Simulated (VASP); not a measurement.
# Ni2Sb3 (P-3m1) in VASP: single point with PBE

Aim: the single point of Ni2Sb3 with PBE.

All numbers are computed with VASP 6.6.1; they aren't measurements. Logs are shortened: lines on timing, memory, paths and dates and some standing lists are left out, and cuts for length are marked.

## (1) The cell of the first run

The structure is trigonal, space group P-3m1 (No. 164). Conventional cell: a = 4.278 Å, b = 4.278 Å, c = 5.191 Å, α = 90.00°, β = 90.00°, γ = 120.00°. Sb (site symmetry -3m) has 6 Ni at 2.58 Å and 6 Sb at 3.07 Å within 3.4 Å. Within 3.4 Å of Sb (site symmetry 3m) lie 5 Ni at 2.59 to 2.69 Å and 6 Sb at 2.91 to 3.07 Å. Ni (site symmetry 3m) has 8 Sb at 2.58 to 2.69 Å and 3 Ni at 2.90 Å within 3.4 Å.

## (2) Single point, PBE, collinear spin, ferromagnetic start

Input file INCAR:

```
SYSTEM = Ni2Sb3
ALGO = Normal ; EDIFF = 1E-6
ENCUT = 520 ; GGA = PE
ISIF = 2 ; ISMEAR = 0
ISPIN = 2 ; LASPH = .True.
LCHARG = .False. ; LMAXMIX = 4
LORBIT = 11 ; LREAL = .False.
LWAVE = .False. ; MAGMOM = 0 0 0 2 2
NBANDS = 30 ; NELM = 150
PREC = Accurate ; SIGMA = 0.1
```

Input file KPOINTS:

```
k-points
0
Gamma
  6 6 4
  0 0 0
```

Input file POSCAR:

```
Ni2Sb3
1.0
    4.2783416126      0.0000000000      0.0000000000
   -2.1391708063      3.7051525225      0.0000000000
    0.0000000000      0.0000000000      5.1912367190
Sb Ni
3 2
Direct
    0.0000000000      0.0000000000      0.0000000000
    0.3333333333      0.6666666667      0.6476161020
    0.6666666667      0.3333333333      0.3523838980
    0.3333333333      0.6666666667      0.1465844826
    0.6666666667      0.3333333333      0.8534155174
```

Potentials or basis: VASP PAW PBE potentials, release 64 (Sb, Ni).

Run with:

```bash
$ cat potpaw_PBE.64/Sb/POTCAR potpaw_PBE.64/Ni/POTCAR > POTCAR
$ mpirun -np 1 vasp_std > vasp.out
```

OUTCAR:

```text
SYSTEM = Ni2Sb3
   EDIFF = 1E-6
   ENCUT = 520
   GGA = PE
   ISIF = 2
   ISMEAR = 0
   ISPIN = 2
   LASPH = .True.
   LORBIT = 11
   LREAL = .False.
   NELM = 150
   PREC = Accurate

 ion  position               nearest neighbor table
   1  0.000  0.000  0.000-   4 2.58   5 2.58   4 2.58   5 2.58   5 2.58   4 2.58   2 3.07   3 3.07
                             2 3.07   3 3.07   2 3.07   3 3.07
   2  0.333  0.667  0.648-   4 2.59   4 2.60   5 2.69   5 2.69   5 2.69   3 2.91   3 2.91   3 2.91
                             1 3.07   1 3.07   1 3.07
   3  0.667  0.333  0.352-   5 2.59   5 2.60   4 2.69   4 2.69   4 2.69   2 2.91   2 2.91   2 2.91
                             1 3.07   1 3.07   1 3.07
   4  0.333  0.667  0.147-   1 2.58   1 2.58   1 2.58   2 2.59   2 2.60   3 2.69   3 2.69   3 2.69
                             5 2.90   5 2.90   5 2.90
   5  0.667  0.333  0.853-   1 2.58   1 2.58   1 2.58   3 2.59   3 2.60   2 2.69   2 2.69   2 2.69
                             4 2.90   4 2.90   4 2.90

  LATTYP: Found a hexagonal cell.
 ALAT       =     4.2783416126
 C/A-ratio  =     1.2133759267

  Lattice vectors:

 A1 = (   4.2783416126,   0.0000000000,   0.0000000000)
 A2 = (  -2.1391708063,   3.7051525225,   0.0000000000)
 A3 = (   0.0000000000,   0.0000000000,   5.1912367190)

Analysis of symmetry for initial positions (statically):
=====================================================================
 Subroutine PRICEL returns:
 Original cell was already a primitive cell.

 Routine SETGRP: Setting up the symmetry group for a
 hexagonal supercell.

 Subroutine GETGRP returns: Found 12 space group operations
 (whereof 12 operations were pure point group operations)
 out of a pool of 24 trial point group operations.

The static configuration has the point symmetry D_3d.

Analysis of symmetry for dynamics (positions and initial velocities):
=====================================================================
 Subroutine PRICEL returns:
 Original cell was already a primitive cell.

 Routine SETGRP: Setting up the symmetry group for a
 hexagonal supercell.

 Subroutine GETGRP returns: Found 12 space group operations
 (whereof 12 operations were pure point group operations)
 out of a pool of 24 trial point group operations.

The dynamic configuration has the point symmetry D_3d.

Analysis of structural, dynamic, and magnetic symmetry:
=====================================================================
 Subroutine PRICEL returns:
 Original cell was already a primitive cell.

 Routine SETGRP: Setting up the symmetry group for a
[... 143 lines left out ...]
 Gauss-broadening in eV      SIGMA  =   0.10
  energy-cutoff  :      520.00
  volume of cell :       82.29
 maximum number of plane-waves:      2232
   NGX = 15   NGY = 15   NGZ = 19

 number of electron      35.0000005 magnetization      -0.0000402

 number of electron      35.0000005 magnetization       0.0003823

 Free energy of the ion-electron system (eV)
  ---------------------------------------------------
  ext. energy  EPLUGINS =         0.00000000
  ---------------------------------------------------
  free energy    TOTEN  =       -21.35063207 eV

  energy without entropy =      -21.33783955  energy(sigma->0) =      -21.34423581

 E-fermi :  12.2373     XC(G=0): -11.8716

 val. band max:       12.1371882588   @ k =   0.3333   0.1667   0.5000
 cond. band min:      12.2444528084   @ k =   0.1667   0.1667   0.0000
 fundamental gap:      0.1072645495
 Fermi energy:        12.2372692285

 spin component 1

 k-point     1 :       0.0000    0.0000    0.0000
  band No.  band energies     occupation
      1      -2.5960      1.00000
      2       2.3783      1.00000
      3       2.7118      1.00000
      4       7.0983      1.00000
      5       7.0983      1.00000
      6       8.0987      1.00000
[... 757 lines left out ...]
     28      19.0370      0.00000
     29      24.3005      0.00000
 Fermi energy:        12.2372692285

 spin component 2

 k-point     1 :       0.0000    0.0000    0.0000
  band No.  band energies     occupation
      1      -2.5961      1.00000
      2       2.3783      1.00000
      3       2.7118      1.00000
      4       7.0983      1.00000
      5       7.0983      1.00000
      6       8.0988      1.00000
[... 757 lines left out ...]
     28      19.0370      0.00000
     29      24.3011      0.00000
 [bands above 29 left out]

------------------------ aborting loop because EDIFF is reached ----------------------------------------

  FORCE on cell =-STRESS in cart. coord.  units (eV):
  Direction    XX          YY          ZZ          XY          YZ          ZX
  --------------------------------------------------------------------------------------
  -------------------------------------------------------------------------------------
  Total       15.3638745     15.3638745     17.7817322      0.0000000      0.0000000      0.0000000
  in kB      299.1292985    299.1292985    346.2041460      0.0000000      0.0000000      0.0000000
  external PRESSURE =     314.8209143 kB  Pullay stress =       0.0000000 kB

 VOLUME and BASIS-vectors are now :
 -----------------------------------------------------------------------------
  energy-cutoff  :      520.00
  volume of cell :       82.29
      direct lattice vectors                 reciprocal lattice vectors
     4.278341613  0.000000000  0.000000000     0.233735426  0.134947211  0.000000000
    -2.139170806  3.705152523  0.000000000     0.000000000  0.269894422  0.000000000
     0.000000000  0.000000000  5.191236719     0.000000000  0.000000000  0.192632325

 POSITION                                       TOTAL-FORCE (eV/Angst)
 -----------------------------------------------------------------------------------
      0.00000      0.00000      0.00000         0.000000      0.000000     -0.000000
     -0.00000      2.47010      3.36193         0.000000     -0.000000      0.317185
      2.13917      1.23505      1.82931         0.000000      0.000000     -0.317185
     -0.00000      2.47010      0.76095        -0.000000     -0.000000      0.496535
      2.13917      1.23505      4.43028        -0.000000      0.000000     -0.496535
 -----------------------------------------------------------------------------------
    total drift:                               -0.000000      0.000000     -0.000000

  FREE ENERGIE OF THE ION-ELECTRON SYSTEM (eV)
  ---------------------------------------------------
  free  energy   TOTEN  =       -21.3506320699 eV

  energy  without entropy=      -21.3378395451  energy(sigma->0) =      -21.34423581

 total charge

# of ion       s       p       d       tot
------------------------------------------
    1        1.194   1.252   0.105   2.551
    2        1.232   1.205   0.096   2.533
    3        1.232   1.205   0.096   2.533
    4        0.433   0.481   8.586   9.500
    5        0.433   0.481   8.586   9.500
--------------------------------------------------
tot          4.523   4.624  17.469  26.616

 magnetization (x)

# of ion       s       p       d       tot
------------------------------------------
    1        0.000  -0.000  -0.000  -0.000
    2       -0.000  -0.000  -0.000  -0.000
    3       -0.000  -0.000  -0.000  -0.000
    4        0.000  -0.000   0.000   0.000
    5        0.000  -0.000   0.000   0.000
--------------------------------------------------
tot          0.000  -0.000   0.000   0.000
```

It took 1.8 min on 1 thread of Oxide Virtual Turin-like, shared host; peak memory 0.24 GiB.

Results:

```
Free energy                                           : -21.3506 eV
Pressure                                              : 31.5 GPa
Largest force                                         : 0.497 eV/Å
Net moment                                            : 0.00 μB per cell
Valence electrons inside the program's atomic spheres : Sb 2.55, 2.53 (each value once); Ni 9.50
```

Forces on the atoms (eV/Å):
```
Sb   0.000  0.000  0.000
Sb   0.000  0.000  0.317
Sb   0.000  0.000 -0.317
Ni   0.000  0.000  0.497
Ni   0.000  0.000 -0.497
```

Stress tensor (GPa, compression positive):
```
29.91  0.00  0.00
 0.00 29.91  0.00
 0.00  0.00 34.62
```

Levels at points of the mesh, in eV from the Fermi level:
Spin up:
```csv
k point,band 13,band 14,band 15,band 16,band 17,band 18,band 19,band 20,band 21,band 22
"(0.00, 0.00, 0.00)",-2.19,-1.25,-1.18,-1.18,-1.17,0.46,0.46,1.65,1.76,1.76
"(0.50, 0.00, 0.00)",-2.48,-2.19,-2.07,-1.22,-0.94,0.59,1.21,1.39,1.44,1.72
"(0.00, 0.00, 0.50)",-2.33,-0.66,-0.66,-0.56,0.28,0.62,0.62,0.87,0.87,1.14
"(0.50, 0.00, 0.50)",-2.25,-2.23,-1.88,-1.24,-0.81,-0.29,2.00,3.08,3.57,4.40
```
Spin down:
```tsv
k point	band 14	band 15	band 16	band 17	band 18	band 19	band 20	band 21
(0.00, 0.00, 0.00)	-1.25	-1.18	-1.18	-1.17	0.46	0.46	1.65	1.76
(0.50, 0.00, 0.00)	-2.19	-2.07	-1.22	-0.94	0.60	1.21	1.39	1.44
(0.00, 0.00, 0.50)	-0.66	-0.66	-0.56	0.28	0.62	0.62	0.87	0.87
(0.50, 0.00, 0.50)	-2.23	-1.88	-1.24	-0.81	-0.29	2.00	3.08	3.57
```

Caveat: the cell stands under pressure; the moments typed at the start vanished in this run; spin-orbit coupling is left out, which moves the levels of the heavy elements.
